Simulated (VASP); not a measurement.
# BeSe2 (I4/mmm) in VASP: relaxation of cell and atoms with PBE

Aim: the relaxation of cell and atoms of BeSe2 with PBE.

Program: VASP 6.6.1. These are calculated values, not measurements. Logs are shortened: lines on timing, memory, paths and dates and some standing lists are left out, and cuts for length are marked.

## Step 1: The cell of the first run

The structure is tetragonal, space group I4/mmm (No. 139). The conventional cell has a = 3.218 Å, b = 3.218 Å, c = 10.909 Å, α = 90.00°, β = 90.00°, γ = 90.00°. Within 3.4 Å of Be (site symmetry 4/mmm) lie 8 Se at 2.61 Å and 4 Be at 3.22 Å. Within 3.4 Å of Se (site symmetry 4mm) lie 5 Se at 2.55 to 3.22 Å and 4 Be at 2.61 Å.

## Step 2: Relaxation of cell and atoms, PBE

Input file INCAR:

```
SYSTEM = BeSe2
PREC     = Accurate       ! precision mode
ENCUT    = 600            ! plane-wave cutoff, eV
EDIFF    = 1E-6           ! SCF threshold, eV
ISMEAR   = 0              ! smearing method
SIGMA    = 0.1            ! smearing width, eV
LREAL    = .FALSE.        ! projectors in reciprocal space
LASPH    = .TRUE.         ! aspherical terms in the spheres
NELM     = 100            ! most SCF steps
ALGO     = Normal         ! electronic algorithm
ISIF     = 3              ! what is computed and relaxed
LWAVE    = .FALSE.        ! write WAVECAR
LCHARG   = .FALSE.        ! write CHGCAR
GGA      = PE             ! functional
IBRION   = 2              ! ionic algorithm
NSW      = 80             ! ionic steps
EDIFFG   = -0.01          ! ionic threshold
```

Input file KPOINTS:

```
regular mesh
0
G
  18 18 18
  0 0 0
```

Input file POSCAR:

```
BeSe2
1.0
   -1.6091365650      1.6091365650      5.4547252153
    1.6091365650     -1.6091365650      5.4547252153
    1.6091365650      1.6091365650     -5.4547252153
Be Se
1 2
Direct
    0.0000000000      0.0000000000      0.0000000000
    0.3830785187      0.3830785187      0.0000000000
    0.6169214813      0.6169214813      0.0000000000
```

Potentials or basis: VASP PAW PBE potentials, release 64 (Be, Se).

The run is started by

```console
$ cat potpaw_PBE.64/Be/POTCAR potpaw_PBE.64/Se/POTCAR > POTCAR
$ mpirun -np 1 vasp_std > vasp.out
```

OUTCAR:

```text
SYSTEM = BeSe2
   PREC = Accurate
   ENCUT = 600
   EDIFF = 1E-6
   ISMEAR = 0
   LREAL = .FALSE.
   LASPH = .TRUE.
   NELM = 100
   ISIF = 3
   GGA = PE
   IBRION = 2
   NSW = 80
   EDIFFG = -0.01

 ion  position               nearest neighbor table
   1  0.000  0.000  0.000-
   2  0.383  0.383  0.000-   3 2.55
   3  0.617  0.617  0.000-   2 2.55

  LATTYP: Found a body centered tetragonal cell.
 ALAT       =     3.2182731300
 C/A-ratio  =     3.3898460416

  Lattice vectors:

 A1 = (  -1.6091365650,   1.6091365650,   5.4547252153)
 A2 = (   1.6091365650,  -1.6091365650,   5.4547252153)
 A3 = (   1.6091365650,   1.6091365650,  -5.4547252153)

Analysis of symmetry for initial positions (statically):
=====================================================================
 Subroutine PRICEL returns:
 Original cell was already a primitive cell.

 Routine SETGRP: Setting up the symmetry group for a
 body centered tetragonal supercell.

 Subroutine GETGRP returns: Found 16 space group operations
 (whereof 16 operations were pure point group operations)
 out of a pool of 16 trial point group operations.

The static configuration has the point symmetry D_4h.

Analysis of symmetry for dynamics (positions and initial velocities):
=====================================================================
 Subroutine PRICEL returns:
 Original cell was already a primitive cell.

 Routine SETGRP: Setting up the symmetry group for a
 body centered tetragonal supercell.

 Subroutine GETGRP returns: Found 16 space group operations
 (whereof 16 operations were pure point group operations)
 out of a pool of 16 trial point group operations.

The dynamic configuration has the point symmetry D_4h.

 Subroutine INISYM returns: Found 16 space group operations
 (whereof 16 operations are pure point group operations),
 and found     1 'primitive' translations

----------------------------------------------------------------------------------------

                                     Primitive cell

  volume of cell :      56.4961

  direct lattice vectors                    reciprocal lattice vectors
    -1.609136565  1.609136565  5.454725215     0.000000000  0.310725647  0.091663646
     1.609136565 -1.609136565  5.454725215     0.310725647  0.000000000  0.091663646
     1.609136565  1.609136565 -5.454725215     0.310725647  0.310725647  0.000000000
[... 103 lines left out ...]
   IALGO  =     38    algorithm
   IMIX   =      4    mixing-type and parameters
     AMIX     =   0.40;   BMIX     =  1.00
     AMIX_MAG =   1.60;   BMIX_MAG =  1.00
  volume/ion in A,a.u.               =      18.83       127.08
  Fermi-wavevector in a.u.,A,eV,Ry     =   1.028280  1.943167 14.386246  1.057359
  Thomas-Fermi vector in A             =   2.162268
   LORBIT       =      0    0 simple, 1 ext, 2 COOP (PROOUT), +10 PAW based schemes
   GGA     = PE    functional components
   LHFCALC =     F    Hartree Fock is set to
   AEXX    =    0.0000 exact exchange contribution
   IVDW    =     0    specifies the selected vdW correction
   LEPSILON=     F    determine dielectric tensor
   LRPA    =     F    only Hartree local field effects (RPA)
 conjugate gradient relaxation of ions
 non-spin polarized calculation
 Gauss-broadening in eV      SIGMA  =   0.10
  energy-cutoff  :      600.00
  volume of cell :       56.50
 maximum number of plane-waves:      1910
   NGX = 23   NGY = 23   NGZ = 23

--------------------------------------- Ionic step        1  -------------------------------------------

 number of electron      14.0000000 magnetization

 Free energy of the ion-electron system (eV)
  ---------------------------------------------------
  ext. energy  EPLUGINS =         0.00000000
  ---------------------------------------------------
  free energy    TOTEN  =        -9.79662183 eV

  energy without entropy =       -9.78796764  energy(sigma->0) =       -9.79229473

------------------------ aborting loop because EDIFF is reached ----------------------------------------

  FORCE on cell =-STRESS in cart. coord.  units (eV):
  Direction    XX          YY          ZZ          XY          YZ          ZX
  --------------------------------------------------------------------------------------
  -------------------------------------------------------------------------------------
  Total       -0.0433630     -0.0433630      0.0697494      0.0000000      0.0000000      0.0000000
  in kB       -1.2297352     -1.2297352      1.9780272      0.0000000      0.0000000      0.0000000
  external PRESSURE =      -0.1604811 kB  Pullay stress =       0.0000000 kB
[... 135 lines left out ...]
--------------------------------------- Ionic step        5  -------------------------------------------

 number of electron      14.0000000 magnetization

 Free energy of the ion-electron system (eV)
  ---------------------------------------------------
  ext. energy  EPLUGINS =         0.00000000
  ---------------------------------------------------
  free energy    TOTEN  =        -9.79691442 eV

  energy without entropy =       -9.78802281  energy(sigma->0) =       -9.79246862

 E-fermi :   4.9667     XC(G=0):  -9.7894

 val. band max:        4.9666231868   @ k =   0.4444   0.0556  -0.0000
 cond. band min:       4.9691823793   @ k =  -0.3889  -0.4444   0.1111
 fundamental gap:      0.0025591925
 Fermi energy:         4.9667034203

 k-point     1 :       0.0000    0.0000    0.0000
  band No.  band energies     occupation
      1     -11.0582      2.00000
      2      -8.2372      2.00000
      3      -1.8871      2.00000
      4       3.0738      2.00000
      5       3.0738      2.00000
      6       5.0198      0.45241
      7       5.0198      0.45241
      8       5.6141      0.00000
      9       6.4686      0.00000
     10       9.7498      0.00000
     11      10.2176      0.00000
[... 309 lines left out ...]
 k-point    24 :      -0.2222    0.0556    0.0000
  band No.  band energies     occupation
      1     -10.5964      2.00000
      2      -7.8967      2.00000
      3      -1.2870      2.00000
      4       0.0952      2.00000
      5       2.0490      2.00000
      6       3.1994      2.00000
      7       5.0747      0.12651
      8       6.2536      0.00000
      9       8.2808      0.00000
     10      10.2368      0.00000
     11      10.8334      0.00000

 [... further k-points ...]

------------------------ aborting loop because EDIFF is reached ----------------------------------------

  FORCE on cell =-STRESS in cart. coord.  units (eV):
  Direction    XX          YY          ZZ          XY          YZ          ZX
  --------------------------------------------------------------------------------------
  -------------------------------------------------------------------------------------
  Total        0.0049336      0.0049336      0.0002116      0.0000000      0.0000000      0.0000000
  in kB        0.1402597      0.1402597      0.0060160      0.0000000      0.0000000      0.0000000
  external PRESSURE =       0.0955118 kB  Pullay stress =       0.0000000 kB
[... 18 lines left out ...]
  FREE ENERGIE OF THE ION-ELECTRON SYSTEM (eV)
  ---------------------------------------------------
  free  energy   TOTEN  =        -9.7969144236 eV

  energy  without entropy=       -9.7880228103  energy(sigma->0) =       -9.79246862

 reached required accuracy - stopping structural energy minimisation
```

Run time: 27 min. Hardware: 1 thread of Intel Xeon Platinum 8259CL at 2.50GHz (Skylake/Cascade Lake), shared host; peak memory 0.63 GiB.

Results:

* Free energy: -9.7969 eV
* Relaxed volume: 18.79 Å³/atom
* Relaxed cell: a = 5.917 Å, b = 5.917 Å, c = 5.917 Å, α = 148.51°, β = 148.51°, γ = 45.13°
* Space group after relaxing (to 0.1 Å): I4/mmm (No. 139)
* Energy gained by relaxing: 0.1 meV/atom
* Ionic steps: 5
* Pressure after relaxing: 0.0 GPa
* Largest force after relaxing: 0.009 eV/Å
* Band gap on the k mesh: zero (bands 7 and 8 overlap by 2.10 eV)

Forces in eV/Å, atoms in the order of the input:
```
Be   0.000  0.000  0.000
Se   0.000  0.000 -0.009
Se   0.000  0.000  0.009
```

The path:
| step | energy change (eV) | largest force (eV/Å) | pressure (GPa) | volume (Å³) |
| --- | --- | --- | --- | --- |
| 1 | 0.0000 | 0.0368 | -0.02 | 56.50 |
| 2 | -0.0002 | 0.0159 | -0.06 | 56.48 |
| 3 | -0.0003 | 0.0011 | -0.11 | 56.47 |
| 4 | -0.0003 | 0.0103 | 0.02 | 56.34 |
| 5 | -0.0003 | 0.0086 | 0.01 | 56.36 |

Final structure:
```xyz
3
Lattice="-1.6057 1.6057 5.4644 1.6057 -1.6057 5.4644 1.6057 1.6057 -5.4644" Properties=species:S:1:pos:R:3 pbc="T T T"
Be    0.0000    0.0000    0.0000
Se    0.0000    0.0000    4.1829
Se    0.0000    0.0000    6.7459
```

Levels at points of the mesh, in eV from the Fermi level:
```tsv
k point	band 3	band 4	band 5	band 6	band 7	band 8	band 9	band 10	band 11
(0.00, 0.00, 0.00)	-6.85	-1.89	-1.89	0.05	0.05	0.65	1.50	4.78	5.25
(0.50, 0.00, 0.00)	-7.58	-5.71	-4.32	-0.48	-0.06	1.15	3.58	3.81	4.24
(0.50, 0.50, 0.00)	-6.42	-6.11	-3.92	-3.79	-3.07	-1.03	0.53	2.15	2.70
(0.50, 0.50, 0.50)	-4.74	-2.14	-2.14	-2.05	0.62	0.62	1.60	4.07	4.86
```
